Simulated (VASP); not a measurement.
Runs of VASP 6.6.1 on C. The structure is that of space group Fd-3m (No. 227), or close to it. The cells are those of the table. 

```tsv
task	cell	k mesh	gap on the mesh (eV)	pressure (GPa)
single point	a = 2.524 Å, angles 60.0°, 2 atoms	18 × 18 × 18	4.14	1.0
single point	a = 2.518 Å, angles 60.0°, 2 atoms	12 × 12 × 12	4.16	4.0
relaxation of cell and atoms	relaxed to 8 GPa from a = 2.514 Å, angles 60.0°, 2 atoms	18 × 18 × 18	(a)	8.0
single point	a = 2.518 Å, angles 60.0°, 2 atoms	18 × 18 × 18	4.16	4.0
single point	a = 2.521 Å, angles 60.0°, 2 atoms	18 × 18 × 18	4.15	2.4
relaxation of cell and atoms	relaxed to 4 GPa from a = 2.518 Å, angles 60.0°, 2 atoms	18 × 18 × 18	4.16	4.0
relaxation of cell and atoms	relaxed to 2.4 GPa from a = 2.518 Å, angles 60.0°, 2 atoms	18 × 18 × 18	4.15	2.4
relaxation of cell and atoms	relaxed to 1e-06 GPa from a = 2.524 Å, angles 60.0°, 2 atoms	18 × 18 × 18	4.14	0.0
```

Alike in all rows: level PBE; potentials or basis VASP PAW PBE potentials, release 64 (C); no spin polarisation; cutoff (eV) 600; smearing gaussian 0.02 eV.

Q: Estimate the missing entries.

A: (a) 4.18.

Caveats: the cell is relaxed towards a set pressure, so the run minimises the enthalpy, not the energy (at least some runs); the cell stands under pressure (at least some runs); the relaxation stopped at its first step, so nothing moved (at least some runs).

A k mesh can miss the band edges.

Wall-clock times with 2 atoms in the input: PBE single point (4 runs), 9.3 to 21 s each; PBE cell relaxation (4 runs), 16 to 60 s each. They ran on one MPI rank of Intel Xeon (Emerald Rapids) or Intel Xeon 8481C. Launch command: `mpirun -np 1 vasp_std > vasp.out`. The times give a sense of scale, and aren't a controlled comparison. The hosts were shared, so the times are rough.
